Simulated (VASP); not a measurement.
**HfSnO4: single point with PBE**

HfSnO4:

```
CELL_PARAMETERS angstrom
3.42909 -3.45484 0.00000
3.42909 3.45484 0.00000
0.00000 0.00000 3.22763
ATOMIC_POSITIONS crystal
Hf 0.00000 0.00000 0.00000
Sn 0.50000 0.50000 0.50000
O 0.30564 0.69436 0.00000
O 0.19435 0.19435 0.50000
O 0.80565 0.80565 0.50000
O 0.69436 0.30564 0.00000
```

* Program: VASP 6.6.1
* Task: single point
* Functional: PBE
* Potentials or basis: VASP PAW PBE potentials, release 64 (Hf_pv, Sn_d, O)
* Cutoff: 520 eV
* k mesh: 6 × 6 × 8
* Occupations: gaussian, width 0.02 eV
* Spin: no spin polarisation
* Dipole correction: no
* Further INCAR settings: ALGO = Normal; EDIFF = 1e-06; NBANDS = 33

```
Pressure               : -1.1 GPa
Largest force          : 0.223 eV/Å
Band gap on the k mesh : 2.13 eV
```

Forces on the atoms (eV/Å):
```
Hf   0.000  0.000  0.000
Sn   0.000  0.000  0.000
O    0.000  0.186  0.000
O   -0.223  0.000  0.000
O    0.223  0.000  0.000
O    0.000 -0.186  0.000
```

Stress tensor (GPa, compression positive):
```
-0.87  0.00  0.00
 0.00 -1.20  0.00
 0.00  0.00 -1.29
```

Levels at points of the mesh, in eV from the valence-band top:
```tsv
k point	band 20	band 21	band 22	band 23	band 24	band 25	band 26	band 27	band 28	band 29
(0.00, 0.00, 0.00)	-1.43	-1.01	-0.68	-0.64	0.00	2.13	4.36	5.95	6.32	6.45
(0.50, 0.00, 0.00)	-1.42	-1.33	-1.00	-0.79	-0.55	4.26	4.28	5.61	5.64	6.73
(0.50, 0.50, 0.00)	-1.52	-1.52	-1.28	-1.21	-0.85	2.84	4.76	5.98	6.46	7.11
(0.00, 0.00, 0.50)	-1.98	-1.96	-1.54	-1.02	-0.77	5.42	5.64	5.80	5.81	7.67
(0.50, 0.00, 0.50)	-1.96	-1.39	-1.33	-1.04	-0.90	4.41	5.02	6.20	6.77	8.80
(0.50, 0.50, 0.50)	-1.24	-1.00	-1.00	-0.83	-0.48	4.98	5.08	5.19	6.22	7.74
```

It took 3.5 min on 1 thread of AMD EPYC 9755 128-Core Processor, with other jobs on the host, peak memory 0.25 GiB.

Caveat: spin-orbit coupling is left out, which moves the levels of the heavy elements. A k mesh can miss the band edges.
